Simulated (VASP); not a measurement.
A run of VASP 6.6.1 is set up as follows.

File INCAR:

```
SYSTEM = NiO
PREC = Accurate
ENCUT = 600
EDIFF = 1E-6
ISMEAR = 0
SIGMA = 0.05
LREAL = .False.
LASPH = .True.
NELM = 200
ALGO = Normal
ISIF = 2
LWAVE = .False.
LCHARG = .False.
ISPIN = 2
MAGMOM = 2.2 -2.2 0 0
LORBIT = 11
LMAXMIX = 4
LDAU = .True.
LDAUTYPE = 2
LDAUL = 2 -1
LDAUU = 5.5 0
LDAUJ = 0 0
LDAUPRINT = 1
GGA = PS
NBANDS = 28
GGA_COMPAT = .False.
```

Contents of KPOINTS:

```
Automatic mesh
0
Gamma
  9 9 9
  0 0 0
```

POSCAR

```
NiO
1.0
    0.0000000000      2.0913095100      2.0913095100
    2.0913095100      0.0000000000      2.0913095100
    4.1826190200      4.1826190200      0.0000000000
Ni O
2 2
Direct
    0.0000000000      0.0000000000      0.0000000000
    0.0000000000      0.0000000000      0.5000000000
    0.5000000000      0.5000000000      0.2500000000
    0.5000000000      0.5000000000      0.7500000000
```

Potentials or basis: VASP PAW PBE potentials, release 64 (Ni, O).

Launch:

```bash
$ cat potpaw_PBE.64/Ni/POTCAR potpaw_PBE.64/O/POTCAR > POTCAR
$ mpirun -np 1 vasp_std > vasp.out
```

Question: What does it give for the pressure?

Answer: -10.1 GPa.

Question: What does it give for the net moment?

Answer: 0.00 μB per cell.

Stress tensor (GPa, compression positive):
```
-10.07  -0.09   0.09
 -0.09 -10.07   0.09
  0.09   0.09 -10.07
```

Caveat: the cell stands under tension; the PAW data sets were made with another functional, which shifts forces and pressure a little. The state reached can hang on the start; a lower one may exist.

Run time: the PBEsol+U single point behind this (4 atoms in its input) took 5.6 min of wall time on one MPI rank of virtual AMD Turin. The host was shared with other jobs, which can slow a run.
